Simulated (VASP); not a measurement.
Input of a VASP 6.6.1 run:

INCAR

```
ALGO = Normal
EDIFF = 1E-6
EDIFFG = -0.03
ENCUT = 520
GGA = PE
IBRION = 2
ISIF = 2
ISMEAR = -1
LASPH = True
LCHARG = False
LREAL = Auto
LUSENCCL = False
LWAVE = False
NELECT = 226.0
NELM = 80
NSW = 60
PREC = Accurate
SIGMA = 0.01
```

The input KPOINTS:

```
k-points
0
Gamma
  3 3 3
```

File POSCAR:

```
InSi27C26
1.0
    0.0000000000      6.5309898714      6.5309898714
    6.5309898714      0.0000000000      6.5309898714
    6.5309898714      6.5309898714      0.0000000000
Si In C
27 1 26
Direct
    0.2500000000      0.2500000000      0.2500000000
    0.2500000000      0.2500000000      0.5833333333
    0.2500000000      0.2500000000      0.9166666667
    0.2500000000      0.5833333333      0.2500000000
    0.2500000000      0.5833333333      0.5833333333
    0.2500000000      0.5833333333      0.9166666667
    0.2500000000      0.9166666667      0.2500000000
    0.2500000000      0.9166666667      0.5833333333
    0.2500000000      0.9166666667      0.9166666667
    0.5833333333      0.2500000000      0.2500000000
    0.5833333333      0.2500000000      0.5833333333
    0.5833333333      0.2500000000      0.9166666667
    0.5833333333      0.5833333333      0.2500000000
    0.5833333333      0.5833333333      0.5833333333
    0.5833333333      0.5833333333      0.9166666667
    0.5833333333      0.9166666667      0.2500000000
    0.5833333333      0.9166666667      0.5833333333
    0.5833333333      0.9166666667      0.9166666667
    0.9166666667      0.2500000000      0.2500000000
    0.9166666667      0.2500000000      0.5833333333
    0.9166666667      0.2500000000      0.9166666667
    0.9166666667      0.5833333333      0.2500000000
    0.9166666667      0.5833333333      0.5833333333
    0.9166666667      0.5833333333      0.9166666667
    0.9166666667      0.9166666667      0.2500000000
    0.9166666667      0.9166666667      0.5833333333
    0.9166666667      0.9166666667      0.9166666667
    0.0000000000      0.0000000000      0.0000000000
    0.0000000000      0.0000000000      0.3333333333
    0.0000000000      0.0000000000      0.6666666667
    0.0000000000      0.3333333333      0.0000000000
    0.0000000000      0.3333333333      0.3333333333
    0.0000000000      0.3333333333      0.6666666667
    0.0000000000      0.6666666667      0.0000000000
    0.0000000000      0.6666666667      0.3333333333
    0.0000000000      0.6666666667      0.6666666667
    0.3333333333      0.0000000000      0.0000000000
    0.3333333333      0.0000000000      0.3333333333
    0.3333333333      0.0000000000      0.6666666667
    0.3333333333      0.3333333333      0.0000000000
    0.3333333333      0.3333333333      0.3333333333
    0.3333333333      0.3333333333      0.6666666667
    0.3333333333      0.6666666667      0.0000000000
    0.3333333333      0.6666666667      0.3333333333
    0.3333333333      0.6666666667      0.6666666667
    0.6666666667      0.0000000000      0.0000000000
    0.6666666667      0.0000000000      0.3333333333
    0.6666666667      0.0000000000      0.6666666667
    0.6666666667      0.3333333333      0.0000000000
    0.6666666667      0.3333333333      0.3333333333
    0.6666666667      0.3333333333      0.6666666667
    0.6666666667      0.6666666667      0.0000000000
    0.6666666667      0.6666666667      0.3333333333
    0.6666666667      0.6666666667      0.6666666667
```

Potentials or basis: VASP PAW PBE potentials, release 64 (Si, In_d, C).

Run with:

```bash
$ cat potpaw_PBE.64/Si/POTCAR potpaw_PBE.64/In_d/POTCAR potpaw_PBE.64/C/POTCAR > POTCAR
$ mpirun -np 1 vasp_std > vasp.out
```

Problem. What does it give for the energy gained by relaxing?

Solution. 189.5 meV/atom.

Final structure:
```
Si In C
1.0
     0.00000    6.53099    6.53099
     6.53099    0.00000    6.53099
     6.53099    6.53099    0.00000
Si In C
27 1 26
Direct
  0.25000 0.25000 0.25000
  0.25020 0.25020 0.58284
  0.25020 0.25020 0.91675
  0.25020 0.58284 0.25020
  0.24968 0.58344 0.58344
  0.25020 0.58284 0.91675
  0.25020 0.91675 0.25020
  0.25020 0.91675 0.58284
  0.30204 0.89932 0.89932
  0.58284 0.25020 0.25020
  0.58344 0.24968 0.58344
  0.58284 0.25020 0.91675
  0.58344 0.58344 0.24968
  0.58344 0.58344 0.58344
  0.58314 0.58314 0.91686
  0.58284 0.91675 0.25020
  0.58314 0.91686 0.58314
  0.58314 0.91686 0.91686
  0.91675 0.25020 0.25020
  0.91675 0.25020 0.58284
  0.89932 0.30204 0.89932
  0.91675 0.58284 0.25020
  0.91686 0.58314 0.58314
  0.91686 0.58314 0.91686
  0.89932 0.89932 0.30204
  0.91686 0.91686 0.58314
  0.89932 0.89932 0.89932
  0.00000 0.00000 0.00000
  0.00143 0.00143 0.33953
  0.00143 0.00143 0.65760
  0.00143 0.33953 0.00143
  0.99988 0.33337 0.33337
  0.00143 0.33953 0.65760
  0.00143 0.65760 0.00143
  0.00143 0.65760 0.33953
  0.00042 0.66653 0.66653
  0.33953 0.00143 0.00143
  0.33337 0.99988 0.33337
  0.33953 0.00143 0.65760
  0.33337 0.33337 0.99988
  0.33337 0.33337 0.33337
  0.33317 0.33317 0.66683
  0.33953 0.65760 0.00143
  0.33317 0.66683 0.33317
  0.33317 0.66683 0.66683
  0.65760 0.00143 0.00143
  0.65760 0.00143 0.33953
  0.66653 0.00042 0.66653
  0.65760 0.33953 0.00143
  0.66683 0.33317 0.33317
  0.66683 0.33317 0.66683
  0.66653 0.66653 0.00042
  0.66683 0.66683 0.33317
  0.66653 0.66653 0.66653
```

Caveat: the cell carries a net charge on a neutralising background, which shifts energy and pressure.

Timing: the PBE relaxation behind this (54 atoms in its input) took 15 min of wall time on one NVIDIA H100 GPU, with one MPI rank of AMD EPYC 7R13 (Zen 3). The host and GPU were shared with other jobs.
